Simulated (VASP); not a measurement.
Set up this calculation in VASP 6.6.1, as the native input.

- Task: single point
- Functional: PBE
- Potentials or basis: VASP PAW PBE potentials, release 64 (Si)
- Cutoff: 520 eV
- k mesh: 10 × 10 × 10
- Occupations: gaussian, width 0.05 eV
- Spin: no spin polarisation
- Dipole correction: no
- Further INCAR settings: ALGO = Normal; EDIFF = 1e-07; NBANDS = 16

The structure of Si lies in POSCAR:

```
Si
1.0
   -3.3455832176      3.3455832176      1.9304179803
    3.3455832176     -3.3455832176      1.9304179803
    3.3455832176      3.3455832176     -1.9304179803
Si
4
Direct
    0.1604279169      0.1604279169      0.3572210152
    0.8032069017      0.8032069017      0.6427789848
    0.1967930983      0.8395720831      0.0000000000
    0.8395720831      0.1967930983      0.0000000000
```

This cell differs from its parent crystal: atoms displaced along a vibrational mode.

One way to write it, as run:

INCAR

```
ALGO = Normal ; EDIFF = 1E-7
ENCUT = 520 ; GGA = PE
ISIF = 2 ; ISMEAR = 0
LASPH = T ; LCHARG = T
LELF = T ; LREAL = F
LVHAR = T ; LWAVE = F
NBANDS = 16 ; NELM = 100
PREC = Accurate ; SIGMA = 0.05
```

KPOINTS

```
k-points
0
Gamma
  10 10 10
```

Potentials or basis: VASP PAW PBE potentials, release 64 (Si).

The run is started by

```bash
$ cat potpaw_PBE.64/Si/POTCAR > POTCAR
$ mpirun -np 1 vasp_std > vasp.out
```

It gave:

```
Pressure               : -0.2 GPa
Largest force          : 0.166 eV/Å
Band gap on the k mesh : 0.38 eV (least direct gap 0.54 eV)
```

Caveat: the cell differs from its parent crystal (atoms displaced along a vibrational mode).

It took 2.3 min on 1 thread of Intel Xeon 6975P-C (shared host), peak memory 0.29 GiB.
